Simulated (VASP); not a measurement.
A run of VASP 6.6.1:

File INCAR:

```
  PREC = Accurate
  ENCUT = 400
  EDIFF = 1E-6
  ISMEAR = 0
  SIGMA = 0.04
  LREAL = F
  LASPH = T
  NELM = 120
  ALGO = Normal
  ISIF = 2
  LWAVE = F
  LCHARG = F
  LDIPOL = T
  IDIPOL = 3
  DIPOL = 0.5 0.5 0.512
  GGA = PS
  IVDW = 13
  NBANDS = 33
  GGA_COMPAT = F
  NELMDL = -8
```

KPOINTS

```
regular mesh
0
Gamma
  12 12 1
```

The input POSCAR:

```
Te2MoPtS2
1.0
    3.4897871160      0.0000000000      0.0000000000
   -1.7448935580      3.0222442963      0.0000000000
    0.0000000000      0.0000000000     24.2800000000
Te Mo S Pt
2 1 2 1
Direct
    0.6666666667      0.3333333333      0.2988320741
    0.6666666667      0.3333333333      0.4470924065
    0.3333333333      0.6666666667      0.3729374376
    0.6666666667      0.3333333333      0.5998335355
    0.0000000000      0.0000000000      0.7020699669
    0.3333333333      0.6666666667      0.6508985004
```

Potentials or basis: VASP PAW PBE potentials, release 64 (Te, Mo_sv, S, Pt).

Command:

```bash
$ cat potpaw_PBE.64/Te/POTCAR potpaw_PBE.64/Mo_sv/POTCAR potpaw_PBE.64/S/POTCAR potpaw_PBE.64/Pt/POTCAR > POTCAR
$ mpirun -np 1 vasp_std > vasp.out
```

Hardware: 1 thread of Intel(R) Xeon(R) Processor (Emerald Rapids), on a shared host.

Q: Estimate the wall time of this run.

A: It took 2.8 min on 1 thread of Intel(R) Xeon(R) Processor (Emerald Rapids), on a shared host, peak memory 0.36 GiB. Counts: scf iterations 31, k points 19.
